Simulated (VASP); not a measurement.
# Mo (I4/mmm) in VASP: a series of runs

The runs below take Mo through single point, with r2SCAN.

Program: VASP 6.6.1. These are calculated values, not measurements. Logs are shortened: lines on timing, memory, paths and dates and some standing lists are left out, and cuts for length are marked.

**1. The cell of the first run**

Symmetry: I4/mmm, No. 139, tetragonal system. Conventional cell: a = 3.268 Å, b = 3.268 Å, c = 3.393 Å, α = 90.00°, β = 90.00°, γ = 90.00°. Within 3.8 Å of Mo (site symmetry 4/mmm) lie 14 Mo at 2.87 to 3.39 Å.

**2. Single point, r2SCAN (strain +0.040 along x and y, +0.080 along z)**

Input file POSCAR:

```
Mo
1.0
   -1.6338400000      1.6338400000      1.6966800000
    1.6338400000     -1.6338400000      1.6966800000
    1.6338400000      1.6338400000     -1.6966800000
Mo
1
Direct
    0.0000000000      0.0000000000      0.0000000000
```

Input file INCAR.step1:

```
SYSTEM = Mo
PREC = Accurate ; ENCUT = 520
ISMEAR = 0 ; SIGMA = 0.15
LREAL = .False. ; LASPH = .True.
NELM = 100 ; NBANDS = 13
GGA = PE ; ALGO = Normal
EDIFF = 1E-4 ; LWAVE = .True.
LCHARG = .False.
```

Input file INCAR.step2:

```
SYSTEM = Mo
PREC = Accurate ; ENCUT = 520
EDIFF = 1E-6 ; ISMEAR = 0
SIGMA = 0.15 ; LREAL = .False.
LASPH = .True. ; NELM = 100
ALGO = Normal ; ISIF = 2
LWAVE = .False. ; LCHARG = .False.
METAGGA = R2SCAN ; LMIXTAU = .True.
NBANDS = 13 ; ISTART = 1
```

Input file KPOINTS:

```
Automatic mesh
0
Gamma
  22 22 22
  0 0 0
```

Potentials or basis: VASP PAW PBE potentials, release 64 (Mo_sv).

Launch:

```
cat potpaw_PBE.64/Mo_sv/POTCAR > POTCAR
cp INCAR.step1 INCAR
mpirun -np 1 vasp_std > vasp.out
cp INCAR.step2 INCAR
mpirun -np 1 vasp_std > vasp.out
```

OUTCAR:

```text
SYSTEM = Mo
   PREC = Accurate
   ENCUT = 520
   EDIFF = 1E-6
   ISMEAR = 0
   LREAL = .False.
   LASPH = .True.
   NELM = 100
   ISIF = 2
   METAGGA = R2SCAN
   ISTART = 1

 ion  position               nearest neighbor table
   1  0.000  0.000  0.000-

  LATTYP: Found a body centered tetragonal cell.
 ALAT       =     3.2676800000
 C/A-ratio  =     1.0384615385

  Lattice vectors:

 A1 = (  -1.6338400000,   1.6338400000,   1.6966800000)
 A2 = (   1.6338400000,  -1.6338400000,   1.6966800000)
 A3 = (   1.6338400000,   1.6338400000,  -1.6966800000)

Analysis of symmetry for initial positions (statically):
=====================================================================
 Subroutine PRICEL returns:
 Original cell was already a primitive cell.

 Routine SETGRP: Setting up the symmetry group for a
 body centered tetragonal supercell.

 Subroutine GETGRP returns: Found 16 space group operations
 (whereof 16 operations were pure point group operations)
 out of a pool of 16 trial point group operations.

The static configuration has the point symmetry D_4h.

Analysis of symmetry for dynamics (positions and initial velocities):
=====================================================================
 Subroutine PRICEL returns:
 Original cell was already a primitive cell.

 Routine SETGRP: Setting up the symmetry group for a
 body centered tetragonal supercell.

 Subroutine GETGRP returns: Found 16 space group operations
 (whereof 16 operations were pure point group operations)
 out of a pool of 16 trial point group operations.

The dynamic configuration has the point symmetry D_4h.

 Subroutine INISYM returns: Found 16 space group operations
 (whereof 16 operations are pure point group operations),
 and found     1 'primitive' translations

----------------------------------------------------------------------------------------

                                     Primitive cell

  volume of cell :      18.1167

  direct lattice vectors                    reciprocal lattice vectors
    -1.633840000  1.633840000  1.696680000     0.000000000  0.306027518  0.294693165
     1.633840000 -1.633840000  1.696680000     0.306027518  0.000000000  0.294693165
     1.633840000  1.633840000 -1.696680000     0.306027518  0.306027518  0.000000000

  length of vectors
     2.866633795  2.866633795  2.866633795     0.424849272  0.424849272  0.432788266

  position of ions in fractional coordinates (direct lattice)
     0.000000000  0.000000000  0.000000000

  ion indices of the primitive-cell ions
   primitive index   ion index
                 1           1

----------------------------------------------------------------------------------------

 KPOINTS: Automatic mesh

Automatic generation of k-mesh.
 Grid dimensions read from file:
 generate k-points for:   22   22   22

 Generating k-lattice:

  Cartesian coordinates                     Fractional coordinates (reciprocal lattice)
     0.000000000  0.013910342  0.013395144     0.045454545  0.000000000  0.000000000
     0.013910342  0.000000000  0.013395144     0.000000000  0.045454545  0.000000000
     0.013910342  0.013910342  0.000000000     0.000000000  0.000000000  0.045454545

  Length of vectors
     0.019311331  0.019311331  0.019672194

  Shift w.r.t. Gamma in fractional coordinates (k-lattice)
     0.000000000  0.000000000  0.000000000

 Subroutine IBZKPT returns following result:
 ===========================================

 Found    834 irreducible k-points:

 Following reciprocal coordinates:
            Coordinates               Weight
  0.000000  0.000000  0.000000      1.000000
  0.045455  0.000000  0.000000      8.000000
  0.090909  0.000000  0.000000      8.000000
  0.136364 -0.000000  0.000000      8.000000
  0.181818  0.000000 -0.000000      8.000000
  0.227273  0.000000 -0.000000      8.000000
[... 16 lines left out ...]
  0.500000  0.045455  0.000000     16.000000
 -0.454545  0.045455  0.000000     16.000000
 [... further k-points ...]
   k-points           NKPTS =    834   k-points in BZ     NKDIM =    834   number of bands    NBANDS=     13
   number of dos      NEDOS =    301   number of ions     NIONS =      1
   total plane-waves  NPLWV =  13824
   dimension x,y,z NGX =    24 NGY =   24 NGZ =   24
   dimension x,y,z NGXF=    48 NGYF=   48 NGZF=   48
   ions per type =               1
   NGX,Y,Z   is equivalent  to a cutoff of  13.92, 13.92, 13.92 a.u.
   NGXF,Y,Z  is equivalent  to a cutoff of  27.84, 27.84, 27.84 a.u.
 SYSTEM =  Mo
   PREC   = accura    normal or accurate (medium, high low for compatibility)
   ISTART =      1    job   : 0-new  1-cont  2-samecut
   ICHARG =      0    charge: 1-file 2-atom 10-const
   ISPIN  =      1    spin polarized calculation?
   LNONCOLLINEAR =      F non collinear calculations
   LSORBIT =      F    spin-orbit coupling
   LASPH  =      T    aspherical Exc in radial PAW
   ENCUT  =  520.0 eV  38.22 Ry    6.18 a.u.   5.33  5.33  5.33*2*pi/ulx,y,z
   NELM   =    100;   NELMIN=  2; NELMDL=  0     # of ELM steps
   EDIFF  = 0.1E-05   stopping-criterion for ELM
   LREAL  =      F    real-space projection
[... 7 lines left out ...]
   TEBEG  =    0.0;   TEEND  =   0.0 temperature during run
   PSTRESS=    0.0 pullay stress
   NELECT =      14.0000    total number of electrons
   NUPDOWN=      -1.0000    fix difference up-down
   EMIN   =  10.00;   EMAX   =-10.00  energy-range for DOS
   EFERMI =   0.00;   METHOD = LEGACY
   ISMEAR =     0;   SIGMA  =   0.15  broadening in eV -4-tet -1-fermi 0-gaus
   EFERMI_NEDOS =   21; number of points for ismear=-14 and -15
   IALGO  =     38    algorithm
   IMIX   =      4    mixing-type and parameters
     AMIX     =   0.40;   BMIX     =  1.00
     AMIX_MAG =   1.60;   BMIX_MAG =  1.00
  volume/ion in A,a.u.               =      18.12       122.26
  Fermi-wavevector in a.u.,A,eV,Ry     =   1.502304  2.838943 30.707228  2.256918
  Thomas-Fermi vector in A             =   2.613562
   LORBIT       =      0    0 simple, 1 ext, 2 COOP (PROOUT), +10 PAW based schemes
   METAGGA = R2SCAN    functional components
   LHFCALC =     F    Hartree Fock is set to
   AEXX    =    0.0000 exact exchange contribution
   IVDW    =     0    specifies the selected vdW correction
   LEPSILON=     F    determine dielectric tensor
   LRPA    =     F    only Hartree local field effects (RPA)
 non-spin polarized calculation
 Gauss-broadening in eV      SIGMA  =   0.15
  energy-cutoff  :      520.00
  volume of cell :       18.12
 maximum number of plane-waves:       506
 NGX is ok and might be reduce to    24

 number of electron      14.0000001 magnetization

 Free energy of the ion-electron system (eV)
  ---------------------------------------------------
  ext. energy  EPLUGINS =         0.00000000
  ---------------------------------------------------
  free energy    TOTEN  =       -25.82409369 eV

  energy without entropy =      -25.81728632  energy(sigma->0) =      -25.82069001

 E-fermi :  10.2912     XC(G=0): -13.7218

 val. band max:       10.2895386947   @ k =  -0.1364  -0.1818   0.1364
 cond. band min:      10.2924228591   @ k =  -0.0909   0.5000   0.0455
 fundamental gap:      0.0028841644
 Fermi energy:        10.2912086982

 k-point     1 :       0.0000    0.0000    0.0000
  band No.  band energies     occupation
      1     -52.9464      2.00000
      2     -25.7111      2.00000
      3     -25.7018      2.00000
      4     -25.7018      2.00000
      5       3.1753      2.00000
      6       9.0174      2.00000
      7       9.0174      2.00000
      8       9.3917      2.00000
      9      11.7178      0.00000
     10      12.1751      0.00000
     11      25.0924      0.00000
     12      25.7872      0.00000
     13      25.7872      0.00000

 k-point     2 :       0.0455    0.0000    0.0000
  band No.  band energies     occupation
      1     -52.9432      2.00000
      2     -25.7274      2.00000
      3     -25.7079      2.00000
      4     -25.7055      2.00000
      5       3.2568      2.00000
      6       9.0130      2.00000
      7       9.0285      2.00000
      8       9.4113      2.00000
      9      11.6735      0.00000
     10      12.1552      0.00000
     11      25.1961      0.00000
     12      25.8601      0.00000
     13      25.9195      0.00000

 k-point     3 :       0.0909    0.0000    0.0000
  band No.  band energies     occupation
      1     -52.9339      2.00000
      2     -25.7851      2.00000
      3     -25.7258      2.00000
      4     -25.7061      2.00000
      5       3.4955      2.00000
      6       8.9864      2.00000
      7       8.9936      2.00000
      8       9.5491      2.00000
      9      11.5508      0.00000
     10      12.1167      0.00000
     11      25.4475      0.00000
     12      26.0494      0.00000
     13      26.3091      0.00000

 k-point     4 :       0.1364   -0.0000    0.0000
  band No.  band energies     occupation
      1     -52.9193      2.00000
      2     -25.8762      2.00000
      3     -25.7537      2.00000
      4     -25.7060      2.00000
      5       3.8718      2.00000
      6       8.8396      2.00000
      7       8.9457      2.00000
      8       9.8661      1.99994
      9      11.3997      0.00000
     10      12.0885      0.00000
     11      25.6809      0.00000
     12      26.2451      0.00000
     13      26.9353      0.00000

 k-point     5 :       0.1818    0.0000   -0.0000
  band No.  band energies     occupation
      1     -52.9005      2.00000
      2     -25.9921      2.00000
      3     -25.7895      2.00000
      4     -25.7058      2.00000
      5       4.3477      2.00000
      6       8.6307      2.00000
      7       8.8704      2.00000
      8      10.3298      0.71583
      9      11.2945      0.00000
     10      12.0812      0.00000
     11      25.6737      0.00000
     12      26.2361      0.00000
     13      27.7679      0.00000

 k-point     6 :       0.2273    0.0000   -0.0000
  band No.  band energies     occupation
      1     -52.8789      2.00000
      2     -26.1224      2.00000
      3     -25.8299      2.00000
      4     -25.7055      2.00000
      5       4.8569      2.00000
      6       8.3963      2.00000
      7       8.8184      2.00000
      8      10.9095      0.00000
      9      11.2783      0.00000
     10      12.0983      0.00000
     11      25.2873      0.00000
     12      25.8167      0.00000
     13      28.7691      0.00000

 k-point     7 :       0.2727   -0.0000    0.0000
  band No.  band energies     occupation
      1     -52.8563      2.00000
      2     -26.2563      2.00000
      3     -25.8718      2.00000
      4     -25.7052      2.00000
      5       5.2970      2.00000
      6       8.1619      2.00000
      7       8.9011      2.00000
      8      11.3436      0.00000
      9      11.5753      0.00000
     10      12.1419      0.00000
     11      24.5697      0.00000
     12      25.0234      0.00000
     13      29.8939      0.00000
[... 193 lines left out ...]
 k-point    20 :       0.3636    0.0455   -0.0000
  band No.  band energies     occupation
      1     -52.8066      2.00000
      2     -26.5337      2.00000
      3     -25.9659      2.00000
      4     -25.7114      2.00000
      5       5.7096      2.00000
      6       7.7043      2.00000
      7       9.9767      1.99698
      8      11.6115      0.00000
      9      12.3401      0.00000
     10      13.4662      0.00000
     11      21.8251      0.00000
     12      23.3497      0.00000
     13      28.2669      0.00000

 k-point    21 :       0.4091    0.0455   -0.0000
  band No.  band energies     occupation
      1     -52.7942      2.00000
      2     -26.6020      2.00000
      3     -25.9888      2.00000
      4     -25.7117      2.00000
      5       5.6723      2.00000
      6       7.5940      2.00000
      7      10.5926      0.00449
      8      11.6414      0.00000
      9      12.4750      0.00000
     10      14.0175      0.00000
     11      20.8835      0.00000
     12      22.9133      0.00000
     13      27.3824      0.00000

 k-point    22 :       0.4545    0.0455    0.0000
  band No.  band energies     occupation
      1     -52.7878      2.00000
      2     -26.6377      2.00000
      3     -26.0006      2.00000
      4     -25.7121      2.00000
      5       5.6391      2.00000
      6       7.5366      2.00000
      7      10.9999      0.00000
      8      11.6281      0.00000
      9      12.5746      0.00000
     10      14.3314      0.00000
     11      20.3217      0.00000
     12      22.6863      0.00000
     13      26.9012      0.00000

 k-point    23 :       0.5000    0.0455    0.0000
  band No.  band energies     occupation
      1     -52.7877      2.00000
      2     -26.6382      2.00000
      3     -26.0005      2.00000
      4     -25.7126      2.00000
      5       5.6387      2.00000
      6       7.5350      2.00000
      7      10.9770      0.00000
      8      11.6655      0.00000
      9      12.5808      0.00000
     10      14.3260      0.00000
     11      20.3098      0.00000
     12      22.6776      0.00000
     13      26.9079      0.00000

 k-point    24 :      -0.4545    0.0455    0.0000
  band No.  band energies     occupation
      1     -52.7939      2.00000
      2     -26.6036      2.00000
      3     -25.9884      2.00000
      4     -25.7132      2.00000
      5       5.6714      2.00000
      6       7.5895      2.00000
      7      10.5805      0.00639
      8      11.6675      0.00000
      9      12.5168      0.00000
     10      14.0020      0.00000
     11      20.8576      0.00000
     12      22.8838      0.00000
     13      27.4022      0.00000

 [... further k-points ...]
[... 5 lines left out ...]
  --------------------------------------------------------------------------------------
  -------------------------------------------------------------------------------------
  Total       -2.9028105     -2.9028105     -3.8900774      0.0000000     -0.0000000      0.0000000
  in kB     -256.7144376   -256.7144376   -344.0248782      0.0000000     -0.0000000      0.0000000
  external PRESSURE =    -285.8179178 kB  Pullay stress =       0.0000000 kB

 VOLUME and BASIS-vectors are now :
 -----------------------------------------------------------------------------
  energy-cutoff  :      520.00
  volume of cell :       18.12
      direct lattice vectors                 reciprocal lattice vectors
    -1.633840000  1.633840000  1.696680000     0.000000000  0.306027518  0.294693165
     1.633840000 -1.633840000  1.696680000     0.306027518  0.000000000  0.294693165
     1.633840000  1.633840000 -1.696680000     0.306027518  0.306027518  0.000000000

 POSITION                                       TOTAL-FORCE (eV/Angst)
 -----------------------------------------------------------------------------------
      0.00000      0.00000      0.00000         0.000000      0.000000      0.000000
 -----------------------------------------------------------------------------------
    total drift:                                0.000000      0.000000      0.000000

  FREE ENERGIE OF THE ION-ELECTRON SYSTEM (eV)
  ---------------------------------------------------
  free  energy   TOTEN  =       -25.8240936912 eV

  energy  without entropy=      -25.8172863221  energy(sigma->0) =      -25.82069001
```

Wall time 6.5 min (1 thread of Intel Xeon 6975P-C (Granite Rapids), shared host); peak memory 0.3 GiB.

Results:

```
Free energy            : -25.8241 eV
Pressure               : -28.6 GPa
Band gap on the k mesh : zero (bands 7 and 8 overlap by 4.25 eV)
```

Levels at points of the mesh, in eV from the Fermi level:
```csv
k point,band 5,band 6,band 7,band 8,band 9,band 10
"(0.00, 0.00, 0.00)",-7.12,-1.27,-1.27,-0.90,1.43,1.88
"(0.50, 0.00, 0.00)",-4.71,-2.77,1.04,1.34,2.17,3.92
"(0.50, 0.50, 0.00)",-4.73,-3.18,1.31,1.88,2.30,4.00
"(0.50, 0.50, 0.50)",-4.57,-4.49,3.29,3.38,3.38,7.71
```

Caveat: the cell differs from its parent crystal (strain +0.040 along x and y, +0.080 along z); the stress differs along the axes, from -34 to -26 GPa; the PAW data sets were made with another functional, which shifts forces and pressure a little.

**3. Single point, r2SCAN (strain +0.080 along x and y, +0.040 along z)**

Input file POSCAR:

```
Mo
1.0
   -1.6966800000      1.6966800000      1.6338400000
    1.6966800000     -1.6966800000      1.6338400000
    1.6966800000      1.6966800000     -1.6338400000
Mo
1
Direct
    0.0000000000      0.0000000000      0.0000000000
```

INCAR.step1 is that of step 2.

INCAR.step2, as its differences from that of step 2:

```diff
@@ -6,4 +6,5 @@
 ALGO = Normal ; ISIF = 2
-LWAVE = .False. ; LCHARG = .False.
+LWAVE = .False. ; LCHARG = .True.
 METAGGA = R2SCAN ; LMIXTAU = .True.
+LELF = .True. ; LVHAR = .True.
 NBANDS = 13 ; ISTART = 1
```

KPOINTS is that of step 2.

Potentials or basis: VASP PAW PBE potentials, release 64 (Mo_sv).

Launch:

```
cat potpaw_PBE.64/Mo_sv/POTCAR > POTCAR
cp INCAR.step1 INCAR
mpirun -np 1 vasp_std > vasp.out
cp INCAR.step2 INCAR
mpirun -np 1 vasp_std > vasp.out
```

Run time: 5.9 min. Hardware: 1 thread of Intel Xeon 6975P-C (Granite Rapids), shared host; peak memory 0.3 GiB.

Results (log left out):

```
Free energy            : -25.6889 eV
Pressure               : -33.3 GPa
Band gap on the k mesh : zero (bands 7 and 8 overlap by 4.19 eV)
```

Stress tensor (GPa, compression positive):
```
-36.04   0.00   0.00
  0.00 -36.04   0.00
  0.00   0.00 -27.80
```

Levels at points of the mesh, in eV from the Fermi level:
| k point | band 5 | band 6 | band 7 | band 8 | band 9 | band 10 |
| --- | --- | --- | --- | --- | --- | --- |
| (0.00, 0.00, 0.00) | -6.96 | -1.34 | -0.97 | -0.97 | 1.37 | 1.82 |
| (0.50, 0.00, 0.00) | -4.52 | -2.90 | 1.14 | 1.56 | 2.21 | 3.74 |
| (0.50, 0.50, 0.00) | -4.51 | -2.50 | 0.87 | 1.19 | 1.93 | 3.69 |
| (0.50, 0.50, 0.50) | -4.31 | -4.24 | 3.14 | 3.14 | 3.23 | 7.80 |

Caveat: the cell differs from its parent crystal (strain +0.080 along x and y, +0.040 along z); the stress differs along the axes, from -36 to -28 GPa; the PAW data sets were made with another functional, which shifts forces and pressure a little.
